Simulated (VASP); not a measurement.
# TiS2 in VASP: notebook

Runs on TiS2. Level: PBE+D3(BJ). Tasks: single point.

Program: VASP 6.6.1. These are calculated values, not measurements. Logs are shortened: lines on timing, memory, paths and dates and some standing lists are left out, and cuts for length are marked.

### Step 1. The cell of the first run

The cell holds a slab with vacuum, 3 atoms: a = 3.355 Å, b = 3.355 Å, c = 32.000 Å, α = 90.00°, β = 90.00°, γ = 120.00°.

### Step 2. Single point, PBE+D3(BJ)

INCAR

```
PREC = Accurate
ENCUT = 400
EDIFF = 1E-6
ISMEAR = 0
SIGMA = 0.1
LREAL = False
LASPH = True
NELM = 120
ALGO = Normal
ISIF = 2
LWAVE = False
LCHARG = False
LDIPOL = True
IDIPOL = 3
DIPOL = 0.5 0.5 0.500
GGA = PE
IVDW = 12
NBANDS = 19
GGA_COMPAT = False
NELMDL = -8
```

KPOINTS

```
Automatic mesh
0
Gamma
  6 6 1
```

POSCAR

```
TiS2
1.0
    3.3554342827      0.0000000000      0.0000000000
   -1.6777171414      2.9058913296      0.0000000000
    0.0000000000      0.0000000000     32.0000000000
Ti S
1 2
Direct
    0.0000000000      0.0000000000      0.5000000000
    0.3333333333      0.6666666667      0.5450871932
    0.6666666667      0.3333333333      0.4549128068
```

Potentials or basis: VASP PAW PBE potentials, release 64 (Ti_sv, S).

Started as:

```bash
$ cat potpaw_PBE.64/Ti_sv/POTCAR potpaw_PBE.64/S/POTCAR > POTCAR
$ mpirun -np 1 vasp_std > vasp.out
```

OUTCAR:

```text
PREC = Accurate
   ENCUT = 400
   EDIFF = 1E-6
   ISMEAR = 0
   LREAL = False
   LASPH = True
   NELM = 120
   ISIF = 2
   GGA = PE
   IVDW = 12
   NELMDL = -8
 IVDW          = 12

 ion  position               nearest neighbor table
   1  0.000  0.000  0.500-   2 2.42   3 2.42   3 2.42   2 2.42   3 2.42   2 2.42
   2  0.333  0.667  0.545-   1 2.42   1 2.42   1 2.42
   3  0.667  0.333  0.455-   1 2.42   1 2.42   1 2.42

  LATTYP: Found a hexagonal cell.
 ALAT       =     3.3554342827
 C/A-ratio  =     9.5367685086

  Lattice vectors:

 A1 = (   3.3554342827,   0.0000000000,   0.0000000000)
 A2 = (  -1.6777171414,   2.9058913296,   0.0000000000)
 A3 = (   0.0000000000,   0.0000000000,  32.0000000000)

Analysis of symmetry for initial positions (statically):
=====================================================================
 Subroutine PRICEL returns:
 Original cell was already a primitive cell.

 Routine SETGRP: Setting up the symmetry group for a
 hexagonal supercell.

 Subroutine GETGRP returns: Found 12 space group operations
 (whereof 12 operations were pure point group operations)
 out of a pool of 24 trial point group operations.

The static configuration has the point symmetry D_3d.

Analysis of symmetry for dynamics (positions and initial velocities):
=====================================================================
 Subroutine PRICEL returns:
 Original cell was already a primitive cell.

 Routine SETGRP: Setting up the symmetry group for a
 hexagonal supercell.

 Subroutine GETGRP returns: Found 12 space group operations
 (whereof 12 operations were pure point group operations)
 out of a pool of 24 trial point group operations.

The dynamic configuration has the point symmetry D_3d.

 Subroutine INISYM returns: Found 12 space group operations
 (whereof 12 operations are pure point group operations),
 and found     1 'primitive' translations

----------------------------------------------------------------------------------------

                                     Primitive cell

  volume of cell :     312.0169

  direct lattice vectors                    reciprocal lattice vectors
     3.355434283  0.000000000  0.000000000     0.298024016  0.172064246  0.000000000
    -1.677717141  2.905891330  0.000000000     0.000000000  0.344128492  0.000000000
     0.000000000  0.000000000 32.000000000     0.000000000  0.000000000  0.031250000

  length of vectors
     3.355434283  3.355434283 32.000000000     0.344128492  0.344128492  0.031250000

[... 72 lines left out ...]
   POTIM  = 0.5000    time-step for ionic-motion
   TEBEG  =    0.0;   TEEND  =   0.0 temperature during run
   PSTRESS=    0.0 pullay stress
   NELECT =      24.0000    total number of electrons
   NUPDOWN=      -1.0000    fix difference up-down
   EMIN   =  10.00;   EMAX   =-10.00  energy-range for DOS
   EFERMI =   0.00;   METHOD = LEGACY
   ISMEAR =     0;   SIGMA  =   0.10  broadening in eV -4-tet -1-fermi 0-gaus
   EFERMI_NEDOS =   21; number of points for ismear=-14 and -15
   IALGO  =     38    algorithm
   IMIX   =      4    mixing-type and parameters
     AMIX     =   0.40;   BMIX     =  1.00
     AMIX_MAG =   1.60;   BMIX_MAG =  1.00
  volume/ion in A,a.u.               =     104.01       701.86
  Fermi-wavevector in a.u.,A,eV,Ry     =   0.696230  1.315683  6.595231  0.484736
  Thomas-Fermi vector in A             =   1.779222
   LORBIT       =      0    0 simple, 1 ext, 2 COOP (PROOUT), +10 PAW based schemes
   GGA     = PE    functional components
   LHFCALC =     F    Hartree Fock is set to
   AEXX    =    0.0000 exact exchange contribution
   IVDW    =    12    specifies the selected vdW correction
   LEPSILON=     F    determine dielectric tensor
   LRPA    =     F    only Hartree local field effects (RPA)
 non-spin polarized calculation
 Gauss-broadening in eV      SIGMA  =   0.10
  energy-cutoff  :      400.00
  volume of cell :      312.02
 maximum number of plane-waves:      5781
 NGX is ok and might be reduce to    24
   NGX = 11   NGY = 11   NGZ =105

 dipolmoment           0.000000      0.000000      0.000000 electrons x Angstroem

 number of electron      24.0000002 magnetization

 dipolmoment           0.000000      0.000000     -0.000000 electrons x Angstroem

 Free energy of the ion-electron system (eV)
  ---------------------------------------------------
  ext. energy  EPLUGINS =         0.00000000
  ---------------------------------------------------
  free energy    TOTEN  =       -19.91412833 eV

  energy without entropy =      -19.90765475  energy(sigma->0) =      -19.91089154

 E-fermi :  -3.6530     XC(G=0):  -2.1829

 val. band max:       -3.6690812735   @ k =   0.5000   0.0000   0.0000
 cond. band min:      -3.5531989054   @ k =   0.0000   0.0000   0.0000
 fundamental gap:      0.1158823681
 Fermi energy:        -3.6529887365

 k-point     1 :       0.0000    0.0000    0.0000
  band No.  band energies     occupation
      1     -61.2529      2.00000
      2     -37.4904      2.00000
      3     -37.4393      2.00000
      4     -37.4393      2.00000
      5     -17.3313      2.00000
      6     -16.1505      2.00000
[... 131 lines left out ...]
      6     -15.5351      2.00000
[... 11 lines left out ...]
     18       3.9613      0.00000
     19       4.6150      0.00000

------------------------ aborting loop because EDIFF is reached ----------------------------------------

 vacuum level on the upper side and lower side of the slab       (xc-potential included)        -0.010        -0.010

 Edisp (eV)   -0.83792

 E8    (eV) :    -0.3645

  FORCE on cell =-STRESS in cart. coord.  units (eV):
  Direction    XX          YY          ZZ          XY          YZ          ZX
  --------------------------------------------------------------------------------------
  -------------------------------------------------------------------------------------
  Total      -0.07916    -0.07916    -0.04729     0.00000     0.00000     0.00000
  in kB      -0.40646    -0.40646    -0.24283     0.00000     0.00000     0.00000
  external pressure =       -0.35 kB  Pullay stress =        0.00 kB

 VOLUME and BASIS-vectors are now :
 -----------------------------------------------------------------------------
  energy-cutoff  :      400.00
  volume of cell :      312.02
      direct lattice vectors                 reciprocal lattice vectors
     3.355434283  0.000000000  0.000000000     0.298024016  0.172064246  0.000000000
    -1.677717141  2.905891330  0.000000000     0.000000000  0.344128492  0.000000000
     0.000000000  0.000000000 32.000000000     0.000000000  0.000000000  0.031250000

 POSITION                                       TOTAL-FORCE (eV/Angst)
 -----------------------------------------------------------------------------------
      0.00000      0.00000     16.00000        -0.000000      0.000000      0.000000
     -0.00000      1.93726     17.44279        -0.000000      0.000000      0.018870
      1.67772      0.96863     14.55721         0.000000     -0.000000     -0.018870
 -----------------------------------------------------------------------------------
    total drift:                                0.000000     -0.000000      0.000000

  FREE ENERGIE OF THE ION-ELECTRON SYSTEM (eV)
  ---------------------------------------------------
  free  energy   TOTEN  =       -20.7520514363 eV

  energy  without entropy=      -20.7455778630  energy(sigma->0) =      -20.74881465

 vacuum level on the upper side and lower side of the slab         2.044         2.044
```

stdout:

```text
POSCAR found type information on POSCAR TiS
 POSCAR found :  2 types and       3 ions
 scaLAPACK will be used
 LDA part: xc-table for (Slater+PW92), standard interpolation
 POSCAR, INCAR and KPOINTS ok, starting setup
 FFT: planning ... GRIDC
 FFT: planning ... GRID_SOFT
 FFT: planning ... GRID
 WAVECAR not read
 entering main loop
```

It took 61 s on 1 thread of Intel Xeon 8481C, shared host; peak memory 0.34 GiB.

Results:

| Quantity | Value |
| --- | --- |
| Free energy | -20.7521 eV |
| Largest force | 0.019 eV/Å |
| Band gap on the k mesh | zero (bands 12 and 13 overlap by 0.12 eV) |
| Dispersion energy per atom | -0.279 eV |

Forces on the atoms (eV/Å):
```
Ti   0.000  0.000  0.000
S    0.000  0.000  0.019
S    0.000  0.000 -0.019
```

Levels at points of the mesh, in eV from the Fermi level:
| k point | band 8 | band 9 | band 10 | band 11 | band 12 | band 13 | band 14 | band 15 | band 16 | band 17 |
| --- | --- | --- | --- | --- | --- | --- | --- | --- | --- | --- |
| (0.00, 0.00, 0.00) | -2.68 | -2.68 | -1.59 | 0.10 | 0.10 | 0.51 | 0.51 | 1.02 | 3.67 | 3.67 |
| (0.50, 0.00, 0.00) | -4.20 | -2.98 | -2.72 | -2.03 | -1.33 | -0.02 | 1.62 | 2.05 | 3.67 | 4.13 |

Caveat: the k points lie up to 0.36 Å⁻¹ apart.

### Step 3. Single point, PBE+D3(BJ)

INCAR

```
SYSTEM = TiS2
PREC = Accurate
ENCUT = 400
EDIFF = 1E-6
ISMEAR = 0
SIGMA = 0.1
LREAL = .FALSE.
LASPH = .TRUE.
NELM = 120
ALGO = Normal
ISIF = 2
LWAVE = .FALSE.
LCHARG = .TRUE.
LDIPOL = .TRUE.
IDIPOL = 3
DIPOL = 0.5 0.5 0.500
GGA = PE
IVDW = 12
LELF = .TRUE.
LVHAR = .TRUE.
LVACPOTAV = .TRUE.
NBANDS = 19
GGA_COMPAT = .FALSE.
NELMDL = -8
```

KPOINTS

```
regular mesh
0
G
  15 15 1
  0 0 0
```

POSCAR is that of step 2.

Potentials or basis: VASP PAW PBE potentials, release 64 (Ti_sv, S).

Started as:

```bash
$ cat potpaw_PBE.64/Ti_sv/POTCAR potpaw_PBE.64/S/POTCAR > POTCAR
$ mpirun -np 1 vasp_std > vasp.out
```

OUTCAR:

```text
SYSTEM = TiS2
   PREC = Accurate
   ENCUT = 400
   EDIFF = 1E-6
   ISMEAR = 0
   LREAL = .FALSE.
   LASPH = .TRUE.
   NELM = 120
   ISIF = 2
   GGA = PE
   IVDW = 12
   NELMDL = -8
 IVDW          = 12

 ion  position               nearest neighbor table
   1  0.000  0.000  0.500-   2 2.42   3 2.42   3 2.42   2 2.42   3 2.42   2 2.42
   2  0.333  0.667  0.545-   1 2.42   1 2.42   1 2.42
   3  0.667  0.333  0.455-   1 2.42   1 2.42   1 2.42

  LATTYP: Found a hexagonal cell.
 ALAT       =     3.3554342827
 C/A-ratio  =     9.5367685086

  Lattice vectors:

 A1 = (   3.3554342827,   0.0000000000,   0.0000000000)
 A2 = (  -1.6777171414,   2.9058913296,   0.0000000000)
 A3 = (   0.0000000000,   0.0000000000,  32.0000000000)

Analysis of symmetry for initial positions (statically):
=====================================================================
 Subroutine PRICEL returns:
 Original cell was already a primitive cell.

 Routine SETGRP: Setting up the symmetry group for a
 hexagonal supercell.

 Subroutine GETGRP returns: Found 12 space group operations
 (whereof 12 operations were pure point group operations)
 out of a pool of 24 trial point group operations.

The static configuration has the point symmetry D_3d.

Analysis of symmetry for dynamics (positions and initial velocities):
=====================================================================
 Subroutine PRICEL returns:
 Original cell was already a primitive cell.

 Routine SETGRP: Setting up the symmetry group for a
 hexagonal supercell.

 Subroutine GETGRP returns: Found 12 space group operations
 (whereof 12 operations were pure point group operations)
 out of a pool of 24 trial point group operations.

The dynamic configuration has the point symmetry D_3d.

 Subroutine INISYM returns: Found 12 space group operations
 (whereof 12 operations are pure point group operations),
 and found     1 'primitive' translations
[... 120 lines left out ...]
  Thomas-Fermi vector in A             =   1.779222
   LORBIT       =      0    0 simple, 1 ext, 2 COOP (PROOUT), +10 PAW based schemes
   GGA     = PE    functional components
   LHFCALC =     F    Hartree Fock is set to
   AEXX    =    0.0000 exact exchange contribution
   IVDW    =    12    specifies the selected vdW correction
   LEPSILON=     F    determine dielectric tensor
   LRPA    =     F    only Hartree local field effects (RPA)
 non-spin polarized calculation
 Gauss-broadening in eV      SIGMA  =   0.10
  energy-cutoff  :      400.00
  volume of cell :      312.02
 maximum number of plane-waves:      5781
 NGX is ok and might be reduce to    24
   NGX = 11   NGY = 11   NGZ =105

 dipolmoment           0.000000      0.000000      0.000000 electrons x Angstroem

 number of electron      24.0000002 magnetization

 dipolmoment           0.000000      0.000000     -0.000000 electrons x Angstroem

 Free energy of the ion-electron system (eV)
  ---------------------------------------------------
  ext. energy  EPLUGINS =         0.00000000
  ---------------------------------------------------
  free energy    TOTEN  =       -19.93403635 eV

  energy without entropy =      -19.93200147  energy(sigma->0) =      -19.93301891

 E-fermi :  -3.7083     XC(G=0):  -2.1819

 val. band max:       -3.8502145146   @ k =   0.0667   0.0000   0.0000
 cond. band min:      -3.6668116696   @ k =   0.4667   0.0000   0.0000
 fundamental gap:      0.1834028450
 Fermi energy:        -3.7082947336

 k-point     1 :       0.0000    0.0000    0.0000
  band No.  band energies     occupation
      1     -61.2800      2.00000
      2     -37.5200      2.00000
      3     -37.4615      2.00000
      4     -37.4615      2.00000
      5     -17.3088      2.00000
      6     -16.1269      2.00000
[... 505 lines left out ...]
      6     -15.5156      2.00000
[... 11 lines left out ...]
     18       3.7479      0.00000
     19       3.7776      0.00000

 [... further k-points ...]

------------------------ aborting loop because EDIFF is reached ----------------------------------------

 vacuum level on the upper side and lower side of the slab       (xc-potential included)        -0.141        -0.141

 Edisp (eV)   -0.83792

 E8    (eV) :    -0.3645

  FORCE on cell =-STRESS in cart. coord.  units (eV):
  Direction    XX          YY          ZZ          XY          YZ          ZX
  --------------------------------------------------------------------------------------
  -------------------------------------------------------------------------------------
  Total       0.10639     0.10639    -0.27862    -0.00000     0.00000     0.00000
  in kB       0.54630     0.54630    -1.43067    -0.00000     0.00000     0.00000
  external pressure =       -0.11 kB  Pullay stress =        0.00 kB

 VOLUME and BASIS-vectors are now :
 -----------------------------------------------------------------------------
  energy-cutoff  :      400.00
  volume of cell :      312.02
      direct lattice vectors                 reciprocal lattice vectors
     3.355434283  0.000000000  0.000000000     0.298024016  0.172064246  0.000000000
    -1.677717141  2.905891330  0.000000000     0.000000000  0.344128492  0.000000000
     0.000000000  0.000000000 32.000000000     0.000000000  0.000000000  0.031250000

 POSITION                                       TOTAL-FORCE (eV/Angst)
 -----------------------------------------------------------------------------------
      0.00000      0.00000     16.00000        -0.000000      0.000000      0.000000
     -0.00000      1.93726     17.44279         0.000000      0.000000     -0.061070
      1.67772      0.96863     14.55721        -0.000000      0.000000      0.061070
 -----------------------------------------------------------------------------------
    total drift:                               -0.000000      0.000000      0.000000

  FREE ENERGIE OF THE ION-ELECTRON SYSTEM (eV)
  ---------------------------------------------------
  free  energy   TOTEN  =       -20.7719594588 eV

  energy  without entropy=      -20.7699245803  energy(sigma->0) =      -20.77094202

 vacuum level on the upper side and lower side of the slab         2.049         2.049
```

stdout:

```text
POSCAR found type information on POSCAR TiS
 POSCAR found :  2 types and       3 ions
 scaLAPACK will be used
 LDA part: xc-table for (Slater+PW92), standard interpolation
 POSCAR, INCAR and KPOINTS ok, starting setup
 FFT: planning ... GRIDC
 FFT: planning ... GRID_SOFT
 FFT: planning ... GRID
 WAVECAR not read
 entering main loop
```

It took 3.6 min on 1 thread of Intel Xeon 8481C, shared host; peak memory 0.4 GiB.

What came out:

| Property | Result |
| --- | --- |
| Free energy | -20.7720 eV |
| Largest force | 0.061 eV/Å |
| Band gap on the k mesh | zero (bands 12 and 13 overlap by 0.14 eV) |
| Dispersion energy per atom | -0.279 eV |
| Work function of the upper face | 5.76 eV |
| Work function of the lower face | 5.76 eV |

Forces in eV/Å, atoms in the order of the input:
```
Ti   0.000  0.000  0.000
S    0.000  0.000 -0.061
S    0.000  0.000  0.061
```

### Step 4. Single point, PBE+D3(BJ)

This run uses another cell than the first one.

INCAR

```
SYSTEM = TiS2
  PREC = Accurate
  ENCUT = 400
  EDIFF = 1E-6
  ISMEAR = 0
  SIGMA = 0.1
  LREAL = .FALSE.
  LASPH = .TRUE.
  NELM = 120
  ALGO = Normal
  ISIF = 2
  LWAVE = .FALSE.
  LCHARG = .FALSE.
  LDIPOL = .TRUE.
  IDIPOL = 3
  DIPOL = 0.5 0.5 0.296
  GGA = PE
  IVDW = 12
  NBANDS = 19
  GGA_COMPAT = .FALSE.
  NELMDL = -8
```

KPOINTS

```
regular mesh
0
G
  9 9 1
  0 0 0
```

POSCAR

```
TiS2
1.0
    3.3716043668      0.0000000000      0.0000000000
   -1.6858021834      2.9198950331      0.0000000000
    0.0000000000      0.0000000000     18.3606167542
Ti S
1 2
Direct
    0.0000000000      0.0000000000      0.2957584949
    0.3333333333      0.6666666667      0.3736593844
    0.6666666667      0.3333333333      0.2178576054
```

Started as:

```bash
$ cat potpaw_PBE.64/Ti_sv/POTCAR potpaw_PBE.64/S/POTCAR > POTCAR
$ mpirun -np 1 vasp_std > vasp.out
```

It took 48 s on 1 thread of Intel Xeon (Emerald Rapids), shared host; peak memory 0.25 GiB.

It converged, with:

| Property | Result |
| --- | --- |
| Free energy | -20.7738 eV |
| Largest force | 0.043 eV/Å |
| Band gap on the k mesh | zero (bands 12 and 13 overlap by 0.04 eV) |
| Dispersion energy per atom | -0.278 eV |

Forces in eV/Å, atoms in the order of the input:
```
Ti   0.000  0.000  0.000
S    0.000  0.000  0.043
S    0.000  0.000 -0.043
```

Levels at points of the mesh, in eV from the Fermi level:
```
           k point  band 10  band 11  band 12  band 13  band 14  band 15
(0.00, 0.00, 0.00)    -1.51     0.08     0.08     0.48     0.48     1.06
```

### Step 5. Single point, PBE+D3(BJ)

This run uses another cell than the first one.

INCAR

```
SYSTEM = TiS2
PREC = Accurate
ENCUT = 400
EDIFF = 1E-6
ISMEAR = 0
SIGMA = 0.1
LREAL = .FALSE.
LASPH = .TRUE.
NELM = 120
ALGO = Normal
ISIF = 2
LWAVE = .FALSE.
LCHARG = .FALSE.
LDIPOL = .TRUE.
IDIPOL = 3
DIPOL = 0.5 0.5 0.500
GGA = PE
IVDW = 12
NBANDS = 19
GGA_COMPAT = .FALSE.
NELMDL = -8
```

KPOINTS

```
regular mesh
0
G
  6 6 1
  0 0 0
```

POSCAR

```
TiS2
1.0
    3.5900736000      0.0000000000      0.0000000000
   -1.7950368000      3.1090949391      0.0000000000
    0.0000000000      0.0000000000     32.0000000000
Ti S
1 2
Direct
    0.0000000000      0.0000000000      0.5000000000
    0.3333333333      0.6666666667      0.5475775099
    0.6666666667      0.3333333333      0.4524224901
```

Started as:

```bash
$ cat potpaw_PBE.64/Ti_sv/POTCAR potpaw_PBE.64/S/POTCAR > POTCAR
$ mpirun -np 1 vasp_std > vasp.out
```

It took 51 s on 1 thread of Intel Xeon (Emerald Rapids), shared host; peak memory 0.34 GiB.

The run converged. Its results:

* Free energy: -20.2072 eV
* Largest force: 1.721 eV/Å
* Band gap on the k mesh: 0.14 eV (least direct gap 0.46 eV)
* Dispersion energy per atom: -0.238 eV

Forces on the atoms (eV/Å):
```
Ti   0.000  0.000  0.000
S    0.000  0.000 -1.721
S    0.000  0.000  1.721
```

Levels at points of the mesh, in eV from the valence-band top:
| k point | band 10 | band 11 | band 12 | band 13 | band 14 | band 15 |
| --- | --- | --- | --- | --- | --- | --- |
| (0.00, 0.00, 0.00) | -1.12 | 0.00 | 0.00 | 0.46 | 0.46 | 0.90 |
| (0.50, 0.00, 0.00) | -2.20 | -1.62 | -1.14 | 0.14 | 1.20 | 1.50 |

### Step 6. The runs side by side

| cell | k mesh | gap on the mesh (eV) | largest force (eV/Å) |
| --- | --- | --- | --- |
| a = 3.355, b = 3.355, c = 32.000 Å, angles 90.0, 90.0, 120.0°, 3 atoms, atomic positions A | 6 × 6 × 1 | none | 0.02 |
| a = 3.355, b = 3.355, c = 32.000 Å, angles 90.0, 90.0, 120.0°, 3 atoms, atomic positions A | 15 × 15 × 1 | none | 0.06 |
| a = 3.372, b = 3.372, c = 18.361 Å, angles 90.0, 90.0, 120.0°, 3 atoms, atomic positions B | 9 × 9 × 1 | none | 0.04 |
| a = 3.590, b = 3.590, c = 32.000 Å, angles 90.0, 90.0, 120.0°, 3 atoms, atomic positions C | 6 × 6 × 1 | 0.14 | 1.72 |

Alike in all rows: task single point; level PBE+D3(BJ); potentials or basis VASP PAW PBE potentials, release 64 (Ti_sv, S); no spin polarisation; cutoff (eV) 400; smearing gaussian 0.1 eV.

Caveats: some runs use coarse meshes.

Absolute energies hang on the potentials; compare differences alone.

The gap in the log of VASP goes by the Fermi energy; the results here count the filled bands.